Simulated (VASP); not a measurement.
**Ti3AlB3: single point with PBE**

Crystal: Ti3AlB3.

```
CELL_PARAMETERS angstrom
4.22833 0.00000 0.00000
0.00000 4.22833 0.00000
0.00000 0.00000 5.50972
ATOMIC_POSITIONS crystal
Ti 0.00000 0.50000 0.92281
Ti 0.50000 0.00000 0.92281
Ti 0.50000 0.50000 0.41954
Al 0.00000 0.00000 0.56708
B 0.00000 0.00000 0.20656
B 0.50000 0.50000 0.82712
B 0.00000 0.00000 0.92687
```

The cell was generated, and may not be a known phase.

```
Program             : VASP 6.6.1
Task                : single point
Functional          : PBE
Potentials or basis : VASP PAW PBE potentials, release 64 (Ti_sv, Al, B)
Cutoff              : 500 eV
k mesh              : 4 × 4 × 4
Occupations         : gaussian, width 0.2 eV
Spin                : no spin polarisation
```

- Pressure: 0.1 GPa
- Largest force: 0.028 eV/Å
- Band gap on the k mesh: zero (bands 24 and 25 overlap by 1.06 eV)

Forces on the atoms (eV/Å):
```
Ti   0.000  0.000 -0.008
Ti   0.000  0.000 -0.008
Ti   0.000  0.000 -0.014
Al   0.000  0.000  0.028
B    0.000  0.000  0.013
B    0.000  0.000  0.015
B    0.000  0.000 -0.024
```

Stress tensor (GPa, compression positive):
```
-0.03  0.00  0.00
 0.00 -0.03  0.00
 0.00  0.00  0.33
```

Levels at points of the mesh, in eV from the Fermi level:
```csv
k point,band 22,band 23,band 24,band 25,band 26,band 27
"(0.00, 0.00, 0.00)",-0.82,-0.77,0.62,0.90,1.15,1.15
"(0.50, 0.00, 0.00)",-1.51,-0.16,0.07,0.16,0.17,0.48
"(0.50, 0.50, 0.00)",-1.43,-1.43,-0.45,-0.45,0.88,0.96
"(0.00, 0.00, 0.50)",-0.87,-0.68,-0.45,0.48,0.99,0.99
"(0.50, 0.00, 0.50)",-1.41,-1.39,-0.35,0.14,0.79,0.83
"(0.50, 0.50, 0.50)",-1.20,-1.20,-0.37,-0.37,0.89,0.91
```

Wall time 45 s on 1 thread of Intel Xeon 8481C (shared host), peak memory 0.22 GiB.

Caveat: the k points lie up to 0.37 Å⁻¹ apart, too coarse for converged energies and pressures of a metal.
